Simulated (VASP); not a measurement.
Here is a VASP 6.6.1 calculation.

Contents of INCAR:

```
SYSTEM = Zr7Ge
  PREC = Accurate
  ENCUT = 520
  EDIFF = 1E-6
  ISMEAR = 0
  SIGMA = 0.1
  LREAL = .False.
  LASPH = .True.
  NELM = 60
  ALGO = Normal
  ISIF = 2
  LWAVE = .False.
  LCHARG = .True.
  GGA = PE
  LELF = .True.
  LVHAR = .True.
  NBANDS = 59
```

Contents of KPOINTS:

```
Automatic mesh
0
Gamma
  4 4 4
  0 0 0
```

POSCAR

```
Zr7Ge
1.0
   -3.5185650344      3.5185650344      3.5185650344
    3.5185650344     -3.5185650344      3.5185650344
    3.5185650344      3.5185650344     -3.5185650344
Zr Ge
7 1
Direct
    0.0000000000      0.5000000000      0.5000000000
    0.5000000000      0.0000000000      0.5000000000
    0.5000000000      0.5000000000      0.0000000000
    0.5000000000      0.5000000000      0.5000000000
    0.0000000000      0.0000000000      0.5000000000
    0.0000000000      0.5000000000      0.0000000000
    0.5000000000      0.0000000000      0.0000000000
    0.0000000000      0.0000000000      0.0000000000
```

Potentials or basis: VASP PAW PBE potentials, release 64 (Zr_sv, Ge_d).

Launch:

```console
$ cat potpaw_PBE.64/Zr_sv/POTCAR potpaw_PBE.64/Ge_d/POTCAR > POTCAR
$ mpirun -np 1 vasp_std > vasp.out
```

What does it give for the pressure?

0.3 GPa.

What does it give for the band gap on the k mesh?

Zero (bands 49 and 50 overlap by 0.52 eV).

Time and hardware: the PBE single point behind this (8 atoms in its input) took 97 s of wall time on one MPI rank of AMD EPYC 9R45 (Zen 5). The host was shared with other jobs, which can slow a run.
